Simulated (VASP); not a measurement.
# GaP2 (Pa-3) in VASP: single point with PBE

Aim: the single point of GaP2 with PBE.

Program: VASP 6.6.1. These are calculated values, not measurements. Logs are shortened: lines on timing, memory, paths and dates and some standing lists are left out, and cuts for length are marked.

## (1) The cell of the first run

The structure is cubic, space group Pa-3 (No. 205). Conventional cell: a = 6.023 Å, b = 6.023 Å, c = 6.023 Å, α = 90.00°, β = 90.00°, γ = 90.00°. Within 3.4 Å of Ga (site symmetry -3) lie 6 P at 2.55 Å. P (site symmetry 3) has 1 P at 2.11 Å and 3 Ga at 2.55 Å within 2.8 Å.

## (2) Single point, PBE

INCAR reads:

```
ALGO = Normal
EDIFF = 1E-6
ENCUT = 520
GGA = PE
ISIF = 2
ISMEAR = 0
LASPH = True
LCHARG = False
LREAL = False
LWAVE = False
NBANDS = 58
NELM = 100
PREC = Accurate
SIGMA = 0.1
```

KPOINTS reads:

```
k-points
0
Gamma
  6 6 6
```

POSCAR reads:

```
GaP2
1.0
    6.0231043327      0.0000000000      0.0000000000
    0.0000000000      6.0231043327      0.0000000000
    0.0000000000      0.0000000000      6.0231043327
Ga P
4 8
Direct
    0.0000000000      0.0000000000      0.0000000000
    0.5000000000      0.0000000000      0.5000000000
    0.0000000000      0.5000000000      0.5000000000
    0.5000000000      0.5000000000      0.0000000000
    0.1012028018      0.6012028018      0.8987971982
    0.8987971982      0.3987971982      0.1012028018
    0.8987971982      0.1012028018      0.6012028018
    0.1012028018      0.8987971982      0.3987971982
    0.6012028018      0.8987971982      0.1012028018
    0.3987971982      0.1012028018      0.8987971982
    0.6012028018      0.6012028018      0.6012028018
    0.3987971982      0.3987971982      0.3987971982
```

Potentials or basis: VASP PAW PBE potentials, release 64 (Ga_d, P).

Started as:

```console
> cat potpaw_PBE.64/Ga_d/POTCAR potpaw_PBE.64/P/POTCAR > POTCAR
> mpirun -np 1 vasp_std > vasp.out
```

OUTCAR:

```text
EDIFF = 1E-6
   ENCUT = 520
   GGA = PE
   ISIF = 2
   ISMEAR = 0
   LASPH = True
   LREAL = False
   NELM = 100
   PREC = Accurate

 ion  position               nearest neighbor table
   1  0.000  0.000  0.000-   5 2.55   6 2.55   9 2.55  10 2.55   7 2.55   8 2.55
   2  0.500  0.000  0.500-   7 2.55   8 2.55  11 2.55  12 2.55   9 2.55  10 2.55
   3  0.000  0.500  0.500-   7 2.55   8 2.55  11 2.55  12 2.55   5 2.55   6 2.55
   4  0.500  0.500  0.000-   5 2.55   6 2.55   9 2.55  10 2.55  11 2.55  12 2.55
   5  0.101  0.601  0.899-   6 2.11   4 2.55   1 2.55   3 2.55
   6  0.899  0.399  0.101-   5 2.11   4 2.55   1 2.55   3 2.55
   7  0.899  0.101  0.601-   8 2.11   3 2.55   2 2.55   1 2.55
   8  0.101  0.899  0.399-   7 2.11   3 2.55   2 2.55   1 2.55
   9  0.601  0.899  0.101-  10 2.11   4 2.55   1 2.55   2 2.55
  10  0.399  0.101  0.899-   9 2.11   4 2.55   1 2.55   2 2.55
  11  0.601  0.601  0.601-  12 2.11   3 2.55   2 2.55   4 2.55
  12  0.399  0.399  0.399-  11 2.11   3 2.55   2 2.55   4 2.55

  LATTYP: Found a simple cubic cell.
 ALAT       =     6.0231043327

  Lattice vectors:

 A1 = (   6.0231043327,   0.0000000000,   0.0000000000)
 A2 = (   0.0000000000,   6.0231043327,   0.0000000000)
 A3 = (   0.0000000000,   0.0000000000,   6.0231043327)

Analysis of symmetry for initial positions (statically):
=====================================================================
 Subroutine PRICEL returns:
 Original cell was already a primitive cell.

 Routine SETGRP: Setting up the symmetry group for a
 simple cubic supercell.

 Subroutine GETGRP returns: Found 24 space group operations
 (whereof  6 operations were pure point group operations)
 out of a pool of 48 trial point group operations.

The static configuration has the point symmetry S_6 .
 The point group associated with its full space group is T_h .

Analysis of symmetry for dynamics (positions and initial velocities):
=====================================================================
 Subroutine PRICEL returns:
 Original cell was already a primitive cell.

 Routine SETGRP: Setting up the symmetry group for a
 simple cubic supercell.

 Subroutine GETGRP returns: Found 24 space group operations
 (whereof  6 operations were pure point group operations)
 out of a pool of 48 trial point group operations.

The dynamic configuration has the point symmetry S_6 .
 The point group associated with its full space group is T_h .

 Subroutine INISYM returns: Found 24 space group operations
 (whereof  6 operations are pure point group operations),
 and found     1 'primitive' translations

----------------------------------------------------------------------------------------

                                     Primitive cell

  volume of cell :     218.5049

  direct lattice vectors                    reciprocal lattice vectors
     6.023104333  0.000000000  0.000000000     0.166027342  0.000000000  0.000000000
     0.000000000  6.023104333  0.000000000     0.000000000  0.166027342  0.000000000
     0.000000000  0.000000000  6.023104333     0.000000000  0.000000000  0.166027342

  length of vectors
     6.023104333  6.023104333  6.023104333     0.166027342  0.166027342  0.166027342

  position of ions in fractional coordinates (direct lattice)
     0.000000000  0.000000000  0.000000000
     0.500000000  0.000000000  0.500000000
     0.000000000  0.500000000  0.500000000
     0.500000000  0.500000000  0.000000000
     0.101202802  0.601202802  0.898797198
     0.898797198  0.398797198  0.101202802
     0.898797198  0.101202802  0.601202802
     0.101202802  0.898797198  0.398797198
     0.601202802  0.898797198  0.101202802
     0.398797198  0.101202802  0.898797198
     0.601202802  0.601202802  0.601202802
     0.398797198  0.398797198  0.398797198

  ion indices of the primitive-cell ions
   primitive index   ion index
                 1           1
                 2           2
                 3           3
                 4           4
                 5           5
                 6           6
                 7           7
                 8           8
                 9           9
                10          10
                11          11
                12          12

----------------------------------------------------------------------------------------

 KPOINTS: k-points

Automatic generation of k-mesh.
 Grid dimensions read from file:
 generate k-points for:    6    6    6

 Generating k-lattice:

  Cartesian coordinates                     Fractional coordinates (reciprocal lattice)
     0.027671224  0.000000000  0.000000000     0.166666667  0.000000000  0.000000000
     0.000000000  0.027671224  0.000000000     0.000000000  0.166666667  0.000000000
     0.000000000  0.000000000  0.027671224     0.000000000  0.000000000  0.166666667

  Length of vectors
     0.027671224  0.027671224  0.027671224

  Shift w.r.t. Gamma in fractional coordinates (k-lattice)
     0.000000000  0.000000000  0.000000000

 Subroutine IBZKPT returns following result:
 ===========================================

 Found     24 irreducible k-points:

 Following reciprocal coordinates:
            Coordinates               Weight
  0.000000  0.000000  0.000000      1.000000
  0.166667  0.000000  0.000000      6.000000
  0.333333  0.000000  0.000000      6.000000
  0.500000  0.000000  0.000000      3.000000
  0.166667  0.166667  0.000000     12.000000
  0.333333  0.166667  0.000000     12.000000
[... 16 lines left out ...]
  0.500000  0.500000  0.333333      6.000000
  0.500000  0.500000  0.500000      1.000000
   k-points           NKPTS =     24   k-points in BZ     NKDIM =     24   number of bands    NBANDS=     58
   number of dos      NEDOS =    301   number of ions     NIONS =     12
   total plane-waves  NPLWV = 110592
   dimension x,y,z NGX =    48 NGY =   48 NGZ =   48
   dimension x,y,z NGXF=    96 NGYF=   96 NGZF=   96
   ions per type =               4   8
   NGX,Y,Z   is equivalent  to a cutoff of  13.25, 13.25, 13.25 a.u.
   NGXF,Y,Z  is equivalent  to a cutoff of  26.50, 26.50, 26.50 a.u.
 SYSTEM =  unknown system
   PREC   = accura    normal or accurate (medium, high low for compatibility)
   ISTART =      0    job   : 0-new  1-cont  2-samecut
   ICHARG =      2    charge: 1-file 2-atom 10-const
   ISPIN  =      1    spin polarized calculation?
   LNONCOLLINEAR =      F non collinear calculations
   LSORBIT =      F    spin-orbit coupling
   LASPH  =      T    aspherical Exc in radial PAW
   ENCUT  =  520.0 eV  38.22 Ry    6.18 a.u.  11.20 11.20 11.20*2*pi/ulx,y,z
   NELM   =    100;   NELMIN=  2; NELMDL= -5     # of ELM steps
   EDIFF  = 0.1E-05   stopping-criterion for ELM
   LREAL  =      F    real-space projection
   EDIFFG = 0.1E-04   stopping-criterion for IOM
   NSW    =      0    number of steps for IOM
   IBRION =     -1    ionic relax: 0-MD 1-quasi-New 2-CG
   NFREE  =      0    steps in history (QN), initial steepest desc. (CG)
   ISIF   =      2    stress and relaxation
   ISYM   =      2    0-nonsym 1-usesym 2-fastsym
   POTIM  = 0.5000    time-step for ionic-motion
   TEBEG  =    0.0;   TEEND  =   0.0 temperature during run
   PSTRESS=    0.0 pullay stress
   NELECT =      92.0000    total number of electrons
   NUPDOWN=      -1.0000    fix difference up-down
   EMIN   =  10.00;   EMAX   =-10.00  energy-range for DOS
   EFERMI =   0.00;   METHOD = LEGACY
   ISMEAR =     0;   SIGMA  =   0.10  broadening in eV -4-tet -1-fermi 0-gaus
   EFERMI_NEDOS =   21; number of points for ismear=-14 and -15
   IALGO  =     38    algorithm
   IMIX   =      4    mixing-type and parameters
     AMIX     =   0.40;   BMIX     =  1.00
     AMIX_MAG =   1.60;   BMIX_MAG =  1.00
  volume/ion in A,a.u.               =      18.21       122.88
  Fermi-wavevector in a.u.,A,eV,Ry     =   1.227016  2.318725 20.484515  1.505569
  Thomas-Fermi vector in A             =   2.361996
   LORBIT       =      0    0 simple, 1 ext, 2 COOP (PROOUT), +10 PAW based schemes
   GGA     = PE    functional components
   LHFCALC =     F    Hartree Fock is set to
   AEXX    =    0.0000 exact exchange contribution
   IVDW    =     0    specifies the selected vdW correction
   LEPSILON=     F    determine dielectric tensor
   LRPA    =     F    only Hartree local field effects (RPA)
 non-spin polarized calculation
 Gauss-broadening in eV      SIGMA  =   0.10
  energy-cutoff  :      520.00
  volume of cell :      218.50
 maximum number of plane-waves:      5910
 NGX is ok and might be reduce to    48

 number of electron      92.0000052 magnetization

 Free energy of the ion-electron system (eV)
  ---------------------------------------------------
  ext. energy  EPLUGINS =         0.00000000
  ---------------------------------------------------
  free energy    TOTEN  =       -54.92199308 eV

  energy without entropy =      -54.88771984  energy(sigma->0) =      -54.90485646

 E-fermi :   5.8418     XC(G=0): -10.4489

 val. band max:        5.8214098271   @ k =   0.3333   0.3333   0.0000
 cond. band min:       5.8532284323   @ k =   0.3333   0.1667   0.0000
 fundamental gap:      0.0318186052
 Fermi energy:         5.8418353066

 k-point     1 :       0.0000    0.0000    0.0000
  band No.  band energies     occupation
      1      -8.8233      2.00000
      2      -8.8233      2.00000
      3      -8.8233      2.00000
      4      -8.6912      2.00000
      5      -8.6912      2.00000
      6      -8.6885      2.00000
[... 50 lines left out ...]
     57      11.2118      0.00000
     58      11.2119      0.00000

 k-point     2 :       0.1667    0.0000    0.0000
  band No.  band energies     occupation
      1      -8.8157      2.00000
      2      -8.8157      2.00000
      3      -8.8127      2.00000
      4      -8.6965      2.00000
      5      -8.6922      2.00000
      6      -8.6918      2.00000
[... 50 lines left out ...]
     57      11.2859      0.00000
     58      11.4055      0.00000

 k-point     3 :       0.3333    0.0000    0.0000
  band No.  band energies     occupation
      1      -8.7989      2.00000
      2      -8.7989      2.00000
      3      -8.7845      2.00000
      4      -8.7157      2.00000
      5      -8.7012      2.00000
      6      -8.7006      2.00000
[... 1216 lines left out ...]
      3      -8.7430      2.00000
      4      -8.7430      2.00000
      5      -8.6977      2.00000
      6      -8.6977      2.00000
[... 50 lines left out ...]
     57      11.2844      0.00000
     58      11.2844      0.00000

 k-point    24 :       0.5000    0.5000    0.5000
  band No.  band energies     occupation
      1      -8.7436      2.00000
      2      -8.7436      2.00000
      3      -8.7436      2.00000
      4      -8.7436      2.00000
      5      -8.6935      2.00000
      6      -8.6935      2.00000
[... 50 lines left out ...]
     57      10.9935      0.00000
     58      10.9935      0.00000

------------------------ aborting loop because EDIFF is reached ----------------------------------------

  FORCE on cell =-STRESS in cart. coord.  units (eV):
  Direction    XX          YY          ZZ          XY          YZ          ZX
  --------------------------------------------------------------------------------------
  -------------------------------------------------------------------------------------
  Total       -0.1750945     -0.1750945     -0.1750945      0.0000000     -0.0000000     -0.0000000
  in kB       -1.2838726     -1.2838726     -1.2838726      0.0000000     -0.0000000     -0.0000000
  external PRESSURE =      -1.2838726 kB  Pullay stress =       0.0000000 kB

 VOLUME and BASIS-vectors are now :
 -----------------------------------------------------------------------------
  energy-cutoff  :      520.00
  volume of cell :      218.50
      direct lattice vectors                 reciprocal lattice vectors
     6.023104333  0.000000000  0.000000000     0.166027342  0.000000000  0.000000000
     0.000000000  6.023104333  0.000000000     0.000000000  0.166027342  0.000000000
     0.000000000  0.000000000  6.023104333     0.000000000  0.000000000  0.166027342

 POSITION                                       TOTAL-FORCE (eV/Angst)
 -----------------------------------------------------------------------------------
      0.00000      0.00000      0.00000         0.000000      0.000000      0.000000
      3.01155      0.00000      3.01155         0.000000      0.000000      0.000000
      0.00000      3.01155      3.01155         0.000000      0.000000      0.000000
      3.01155      3.01155      0.00000         0.000000      0.000000      0.000000
      0.60956      3.62111      5.41355        -0.026269     -0.026269      0.026269
      5.41355      2.40200      0.60956         0.026269      0.026269     -0.026269
      5.41355      0.60956      3.62111         0.026269     -0.026269     -0.026269
      0.60956      5.41355      2.40200        -0.026269      0.026269      0.026269
      3.62111      5.41355      0.60956        -0.026269      0.026269     -0.026269
      2.40200      0.60956      5.41355         0.026269     -0.026269      0.026269
      3.62111      3.62111      3.62111        -0.026269     -0.026269     -0.026269
      2.40200      2.40200      2.40200         0.026269      0.026269      0.026269
 -----------------------------------------------------------------------------------
    total drift:                                0.000000      0.000000     -0.000000

  FREE ENERGIE OF THE ION-ELECTRON SYSTEM (eV)
  ---------------------------------------------------
  free  energy   TOTEN  =       -54.9219930849 eV

  energy  without entropy=      -54.8877198450  energy(sigma->0) =      -54.90485646
```

Wall time 4.9 min (1 thread of Intel Xeon Platinum 8259CL at 2.50GHz (Skylake/Cascade Lake), shared host); peak memory 0.42 GiB.

Results:

* Free energy: -54.9220 eV
* Pressure: -0.1 GPa
* Largest force: 0.045 eV/Å
* Band gap on the k mesh: zero (bands 46 and 47 overlap by 1.86 eV)

Forces on the atoms (eV/Å):
```
Ga   0.000  0.000  0.000
Ga   0.000  0.000  0.000
Ga   0.000  0.000  0.000
Ga   0.000  0.000  0.000
P   -0.026 -0.026  0.026
P    0.026  0.026 -0.026
P    0.026 -0.026 -0.026
P   -0.026  0.026  0.026
P   -0.026  0.026 -0.026
P    0.026 -0.026  0.026
P   -0.026 -0.026 -0.026
P    0.026  0.026  0.026
```

The gap in the log of VASP goes by the Fermi energy; the results here count the filled bands.